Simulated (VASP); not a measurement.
# WSeS (n.b) in VASP: single point with PBEsol

Aim: the single point of WSeS (n.b) with PBEsol.

Everything below comes from runs of VASP 6.6.1. Logs are shortened: lines on timing, memory, paths and dates and some standing lists are left out, and cuts for length are marked.

## (1) The cell of the first run

The cell holds a slab with vacuum, 3 atoms: a = 3.176 Å, b = 3.176 Å, c = 24.940 Å, α = 90.00°, β = 90.00°, γ = 120.00°.

## (2) Single point, PBEsol

The input, INCAR:

```
PREC = Accurate
ENCUT = 400
EDIFF = 1E-6
ISMEAR = 0
SIGMA = 0.04
LREAL = F
LASPH = T
NELM = 120
ALGO = Normal
ISIF = 2
LWAVE = F
LCHARG = F
LDIPOL = T
IDIPOL = 3
DIPOL = 0.5 0.5 0.631
GGA = PS
NBANDS = 20
GGA_COMPAT = F
NELMDL = -8
```

The input, KPOINTS:

```
Automatic mesh
0
Gamma
  12 12 1
```

The input, POSCAR:

```
WSeS
1.0
    3.1764524158      0.0000000000      0.0000000000
   -1.5882262079      2.7508884860      0.0000000000
    0.0000000000      0.0000000000     24.9400000000
S W Se
1 1 1
Direct
    0.0000000000      0.0000000000      0.5669601691
    0.3333333333      0.6666666667      0.6289096008
    0.0000000000      0.0000000000      0.6978095027
```

Potentials or basis: VASP PAW PBE potentials, release 64 (S, W_sv, Se).

On the command line:

```console
$ cat potpaw_PBE.64/S/POTCAR potpaw_PBE.64/W_sv/POTCAR potpaw_PBE.64/Se/POTCAR > POTCAR
$ mpirun -np 1 vasp_std > vasp.out
```

OUTCAR:

```text
PREC = Accurate
   ENCUT = 400
   EDIFF = 1E-6
   ISMEAR = 0
   LREAL = F
   LASPH = T
   NELM = 120
   ISIF = 2
   GGA = PS
   NELMDL = -8

 ion  position               nearest neighbor table
   1  0.000  0.000  0.567-   2 2.40   2 2.40   2 2.40
   2  0.333  0.667  0.629-   1 2.40   1 2.40   1 2.40   3 2.51   3 2.51   3 2.51
   3  0.000  0.000  0.698-   2 2.51   2 2.51   2 2.51

  LATTYP: Found a hexagonal cell.
 ALAT       =     3.1764524158
 C/A-ratio  =     7.8515263997

  Lattice vectors:

 A1 = (   3.1764524158,   0.0000000000,   0.0000000000)
 A2 = (  -1.5882262079,   2.7508884860,   0.0000000000)
 A3 = (   0.0000000000,   0.0000000000,  24.9400000000)

Analysis of symmetry for initial positions (statically):
=====================================================================
 Subroutine PRICEL returns:
 Original cell was already a primitive cell.

 Routine SETGRP: Setting up the symmetry group for a
 hexagonal supercell.

 Subroutine GETGRP returns: Found  6 space group operations
 (whereof  6 operations were pure point group operations)
 out of a pool of 24 trial point group operations.

The static configuration has the point symmetry C_3v.

Analysis of symmetry for dynamics (positions and initial velocities):
=====================================================================
 Subroutine PRICEL returns:
 Original cell was already a primitive cell.

 Routine SETGRP: Setting up the symmetry group for a
 hexagonal supercell.

 Subroutine GETGRP returns: Found  6 space group operations
 (whereof  6 operations were pure point group operations)
 out of a pool of 24 trial point group operations.

The dynamic configuration has the point symmetry C_3v.

 Subroutine INISYM returns: Found  6 space group operations
 (whereof  6 operations are pure point group operations),
 and found     1 'primitive' translations

----------------------------------------------------------------------------------------

                                     Primitive cell

  volume of cell :     217.9274

  direct lattice vectors                    reciprocal lattice vectors
     3.176452416  0.000000000  0.000000000     0.314816616  0.181759458  0.000000000
    -1.588226208  2.750888486  0.000000000     0.000000000  0.363518916  0.000000000
     0.000000000  0.000000000 24.940000000     0.000000000  0.000000000  0.040096231

  length of vectors
     3.176452416  3.176452416 24.940000000     0.363518916  0.363518916  0.040096231

  position of ions in fractional coordinates (direct lattice)
     0.000000000  0.000000000  0.566960169
     0.333333333  0.666666667  0.628909601
     0.000000000  0.000000000  0.697809503

  ion indices of the primitive-cell ions
   primitive index   ion index
                 1           1
                 2           2
                 3           3

----------------------------------------------------------------------------------------

 KPOINTS: Automatic mesh

Automatic generation of k-mesh.
 Grid dimensions read from file:
 generate k-points for:   12   12    1

 Generating k-lattice:

  Cartesian coordinates                     Fractional coordinates (reciprocal lattice)
     0.026234718  0.015146621  0.000000000     0.083333333  0.000000000  0.000000000
     0.000000000  0.030293243  0.000000000     0.000000000  0.083333333  0.000000000
     0.000000000  0.000000000  0.040096231     0.000000000  0.000000000  1.000000000

  Length of vectors
     0.030293243  0.030293243  0.040096231

  Shift w.r.t. Gamma in fractional coordinates (k-lattice)
     0.000000000  0.000000000  0.000000000

 Subroutine IBZKPT returns following result:
 ===========================================

 Found     19 irreducible k-points:

 Following reciprocal coordinates:
            Coordinates               Weight
  0.000000  0.000000  0.000000      1.000000
  0.083333  0.000000  0.000000      6.000000
  0.166667  0.000000  0.000000      6.000000
  0.250000  0.000000  0.000000      6.000000
  0.333333  0.000000  0.000000      6.000000
  0.416667  0.000000  0.000000      6.000000
[... 11 lines left out ...]
  0.333333  0.250000  0.000000     12.000000
  0.333333  0.333333  0.000000      2.000000
   k-points           NKPTS =     19   k-points in BZ     NKDIM =     19   number of bands    NBANDS=     20
   number of dos      NEDOS =    301   number of ions     NIONS =      3
   total plane-waves  NPLWV =  96768
   dimension x,y,z NGX =    24 NGY =   24 NGZ =  168
   dimension x,y,z NGXF=    48 NGYF=   48 NGZF=  336
   ions per type =               1   1   1
   NGX,Y,Z   is equivalent  to a cutoff of  12.56, 12.56, 11.20 a.u.
   NGXF,Y,Z  is equivalent  to a cutoff of  25.12, 25.12, 22.40 a.u.
 SYSTEM =  unknown system
   PREC   = accura    normal or accurate (medium, high low for compatibility)
   ISTART =      0    job   : 0-new  1-cont  2-samecut
   ICHARG =      2    charge: 1-file 2-atom 10-const
   ISPIN  =      1    spin polarized calculation?
   LNONCOLLINEAR =      F non collinear calculations
   LSORBIT =      F    spin-orbit coupling
   LASPH  =      T    aspherical Exc in radial PAW
   ENCUT  =  400.0 eV  29.40 Ry    5.42 a.u.   5.18  5.18 40.67*2*pi/ulx,y,z
   NELM   =    120;   NELMIN=  2; NELMDL= -8     # of ELM steps
   EDIFF  = 0.1E-05   stopping-criterion for ELM
   LREAL  =      F    real-space projection
[... 7 lines left out ...]
   TEBEG  =    0.0;   TEEND  =   0.0 temperature during run
   PSTRESS=    0.0 pullay stress
   NELECT =      26.0000    total number of electrons
   NUPDOWN=      -1.0000    fix difference up-down
   EMIN   =  10.00;   EMAX   =-10.00  energy-range for DOS
   EFERMI =   0.00;   METHOD = LEGACY
   ISMEAR =     0;   SIGMA  =   0.04  broadening in eV -4-tet -1-fermi 0-gaus
   EFERMI_NEDOS =   21; number of points for ismear=-14 and -15
   IALGO  =     38    algorithm
   IMIX   =      4    mixing-type and parameters
     AMIX     =   0.40;   BMIX     =  1.00
     AMIX_MAG =   1.60;   BMIX_MAG =  1.00
  volume/ion in A,a.u.               =      72.64       490.22
  Fermi-wavevector in a.u.,A,eV,Ry     =   0.805926  1.522980  8.837219  0.649517
  Thomas-Fermi vector in A             =   1.914263
   LORBIT       =      0    0 simple, 1 ext, 2 COOP (PROOUT), +10 PAW based schemes
   GGA     = PS    functional components
   LHFCALC =     F    Hartree Fock is set to
   AEXX    =    0.0000 exact exchange contribution
   IVDW    =     0    specifies the selected vdW correction
   LEPSILON=     F    determine dielectric tensor
   LRPA    =     F    only Hartree local field effects (RPA)
 non-spin polarized calculation
 Gauss-broadening in eV      SIGMA  =   0.04
  energy-cutoff  :      400.00
  volume of cell :      217.93
 maximum number of plane-waves:      3995
 NGX is ok and might be reduce to    24
   NGX = 11   NGY = 11   NGZ = 81

 dipolmoment           0.000000      0.000000      0.000020 electrons x Angstroem

 number of electron      26.0000000 magnetization

 dipolmoment           0.000000      0.000000     -0.033183 electrons x Angstroem

 Free energy of the ion-electron system (eV)
  ---------------------------------------------------
  ext. energy  EPLUGINS =         0.00000000
  ---------------------------------------------------
  free energy    TOTEN  =       -24.20306236 eV

  energy without entropy =      -24.20306236  energy(sigma->0) =      -24.20306236

 E-fermi :  -2.0596     XC(G=0):  -3.2321

 val. band max:       -2.3678637142   @ k =   0.3333   0.3333   0.0000
 cond. band min:      -0.5936508180   @ k =   0.1667   0.1667   0.0000
 fundamental gap:      1.7742128962
 Fermi energy:        -2.0596327943

 k-point     1 :       0.0000    0.0000    0.0000
  band No.  band energies     occupation
      1     -76.2269      2.00000
      2     -40.5243      2.00000
      3     -40.3140      2.00000
      4     -40.3140      2.00000
      5     -17.3869      2.00000
      6     -15.8209      2.00000
[... 12 lines left out ...]
     19       2.9233      0.00000
     20       3.0549      0.00000

 k-point     2 :       0.0833    0.0000    0.0000
  band No.  band energies     occupation
      1     -76.2257      2.00000
      2     -40.5199      2.00000
      3     -40.3374      2.00000
      4     -40.3194      2.00000
      5     -17.2685      2.00000
      6     -15.7661      2.00000
[... 12 lines left out ...]
     19       3.1700      0.00000
     20       3.1988      0.00000

 k-point     3 :       0.1667    0.0000    0.0000
  band No.  band energies     occupation
      1     -76.2225      2.00000
      2     -40.5080      2.00000
      3     -40.4010      2.00000
      4     -40.3342      2.00000
      5     -16.9290      2.00000
      6     -15.6098      2.00000
[... 12 lines left out ...]
     19       3.5992      0.00000
     20       3.6352      0.00000

 k-point     4 :       0.2500    0.0000    0.0000
  band No.  band energies     occupation
      1     -76.2182      2.00000
      2     -40.4919      2.00000
      3     -40.4866      2.00000
      4     -40.3544      2.00000
      5     -16.4168      2.00000
      6     -15.3783      2.00000
[... 12 lines left out ...]
     19       4.1796      0.00000
     20       4.2923      0.00000

 k-point     5 :       0.3333    0.0000    0.0000
  band No.  band energies     occupation
      1     -76.2138      2.00000
      2     -40.5712      2.00000
      3     -40.4754      2.00000
      4     -40.3745      2.00000
      5     -15.8234      2.00000
      6     -15.1200      2.00000
[... 12 lines left out ...]
     19       4.5210      0.00000
     20       4.9072      0.00000
[... 238 lines left out ...]
      6     -14.7220      2.00000
[... 12 lines left out ...]
     19       5.9734      0.00000
     20       6.5143      0.00000

 k-point    17 :       0.2500    0.2500    0.0000
  band No.  band energies     occupation
      1     -76.2095      2.00000
      2     -40.5917      2.00000
      3     -40.4593      2.00000
      4     -40.4591      2.00000
      5     -15.1404      2.00000
      6     -14.8032      2.00000
[... 12 lines left out ...]
     19       5.4996      0.00000
     20       5.8368      0.00000

 k-point    18 :       0.3333    0.2500    0.0000
  band No.  band energies     occupation
      1     -76.2079      2.00000
      2     -40.5957      2.00000
      3     -40.4936      2.00000
      4     -40.4531      2.00000
      5     -14.8578      2.00000
      6     -14.6630      2.00000
[... 12 lines left out ...]
     19       5.2237      0.00000
     20       6.5253      0.00000

 k-point    19 :       0.3333    0.3333    0.0000
  band No.  band energies     occupation
      1     -76.2073      2.00000
      2     -40.5684      2.00000
      3     -40.5353      2.00000
      4     -40.4509      2.00000
      5     -14.7599      2.00000
      6     -14.6016      2.00000
[... 12 lines left out ...]
     19       4.6252      0.00000
     20       6.8039      0.00000

------------------------ aborting loop because EDIFF is reached ----------------------------------------

 vacuum level on the upper side and lower side of the slab       (xc-potential included)        -0.344         0.327

  FORCE on cell =-STRESS in cart. coord.  units (eV):
  Direction    XX          YY          ZZ          XY          YZ          ZX
  --------------------------------------------------------------------------------------
  -------------------------------------------------------------------------------------
  Total        0.9927975      0.9927975      0.1065121      0.0000000      0.0000000      0.0000000
  in kB        7.2989346      7.2989346      0.7830648      0.0000000      0.0000000      0.0000000
  external PRESSURE =       5.1269780 kB  Pullay stress =       0.0000000 kB

 VOLUME and BASIS-vectors are now :
 -----------------------------------------------------------------------------
  energy-cutoff  :      400.00
  volume of cell :      217.93
      direct lattice vectors                 reciprocal lattice vectors
     3.176452416  0.000000000  0.000000000     0.314816616  0.181759458  0.000000000
    -1.588226208  2.750888486  0.000000000     0.000000000  0.363518916  0.000000000
     0.000000000  0.000000000 24.940000000     0.000000000  0.000000000  0.040096231

 POSITION                                       TOTAL-FORCE (eV/Angst)
 -----------------------------------------------------------------------------------
      0.00000      0.00000     14.13999         0.000000     -0.000000     -0.020133
     -0.00000      1.83393     15.68501        -0.000000      0.000000     -0.038953
      0.00000      0.00000     17.40337         0.000000     -0.000000      0.059086
 -----------------------------------------------------------------------------------
    total drift:                                0.000000     -0.000000      0.000051

  FREE ENERGIE OF THE ION-ELECTRON SYSTEM (eV)
  ---------------------------------------------------
  free  energy   TOTEN  =       -24.2030623574 eV

  energy  without entropy=      -24.2030623574  energy(sigma->0) =      -24.20306236

 vacuum level on the upper side and lower side of the slab         2.640         3.343
```

It took 57 s on 1 thread of Intel Xeon 6975P-C (Granite Rapids), shared host; peak memory 0.32 GiB.

What came out:

```yaml
Free_energy: -24.2031 eV
Largest_force: 0.059 eV/Å
Band_gap_on_the_k_mesh: 1.77 eV, indirect (least direct gap 1.97 eV)
```

Forces on the atoms (eV/Å):
```
S    0.000  0.000 -0.020
W    0.000  0.000 -0.039
Se   0.000  0.000  0.059
```

Levels at points of the mesh, in eV from the valence-band top:
| k point | band 11 | band 12 | band 13 | band 14 | band 15 | band 16 |
| --- | --- | --- | --- | --- | --- | --- |
| (0.00, 0.00, 0.00) | -1.13 | -1.13 | -0.27 | 3.11 | 3.11 | 3.39 |
| (0.50, 0.00, 0.00) | -2.27 | -0.97 | -0.84 | 2.93 | 3.12 | 3.96 |

Caveat: the PAW data sets were made with another functional, which shifts forces and pressure a little; spin-orbit coupling is left out, which moves the levels of the heavy elements.
